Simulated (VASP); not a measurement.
Crystal: NbGa2N2.

```
CELL_PARAMETERS angstrom
4.17776 0.00000 0.00000
0.00000 4.17776 0.00000
0.00000 0.00000 4.13544
ATOMIC_POSITIONS crystal
Nb 0.50000 0.50000 0.00000
Ga 0.50000 0.50000 0.50000
Ga 0.00000 0.00000 0.00000
N 0.00000 0.50000 0.00000
N 0.50000 0.00000 0.00000
```

The cell was generated, and may not be a known phase.

- Program: VASP 6.6.1
- Task: relaxation of cell and atoms
- Functional: PBE
- Potentials or basis: VASP PAW PBE potentials, release 64 (Nb_sv, Ga_d, N_h)
- Cutoff: 1330 eV
- k mesh: 4 × 4 × 4
- Occupations: gaussian, width 0.1 eV
- Spin: no spin polarisation

At the start: pressure 35.7 GPa; volume 14.44 Å³/atom.

**Question.** How do energy, volume and symmetry change on relaxing?

**Answer.** Over 10 steps the energy falls by 926.2 meV/atom and the volume is 19.28 Å³/atom (+33.5 %); space group P4/mmm (No. 123, to 0.1 Å) before and after.

Step by step:
| step | energy change (eV) | largest force (eV/Å) | pressure (GPa) | volume (Å³) |
| --- | --- | --- | --- | --- |
| 1 | 0.0000 | 0.0000 | 35.67 | 72.18 |
| 2 | -4.3731 | 0.0000 | -7.26 | 107.50 |
| 3 | -4.5204 | 0.0000 | -1.57 | 95.33 |
| 4 | -4.5485 | 0.0000 | -4.16 | 99.75 |
| 5 | -4.5521 | 0.0000 | -3.75 | 98.89 |
| 6 | -4.5923 | 0.0000 | 3.70 | 93.37 |
| 7 | -4.6285 | 0.0000 | 0.38 | 95.57 |
| 8 | -4.6285 | 0.0000 | 0.48 | 95.51 |
| 9 | -4.6306 | 0.0000 | 0.21 | 95.98 |
| 10 | -4.6311 | 0.0000 | 0.06 | 96.39 |

Final structure:
```yaml
crystal:
  lattice:
    - [4.17983, 0.00000, 0.00000]
    - [0.00000, 4.17983, 0.00000]
    - [0.00000, 0.00000, 5.51721]
  atoms:
    - { symbol: Nb, position: [0.50000, 0.50000, 0.00000] }
    - { symbol: Ga, position: [0.50000, 0.50000, 0.50000] }
    - { symbol: Ga, position: [0.00000, 0.00000, 0.00000] }
    - { symbol: N, position: [0.00000, 0.50000, 0.00000] }
    - { symbol: N, position: [0.50000, 0.00000, 0.00000] }
```

Caveat: the k points lie up to 0.38 Å⁻¹ apart in the final cell, too coarse for converged energies and pressures of a metal; the volume moved by over 15 % at a fixed basis, so the end points are rough.

Time and hardware: the PBE cell relaxation behind this (5 atoms in its input) needed 12 min of wall time on one MPI rank of Intel Xeon 6975P-C (Granite Rapids). Launch command: `mpirun -np 1 vasp_std > vasp.out`. The host was shared, so the time is rough.
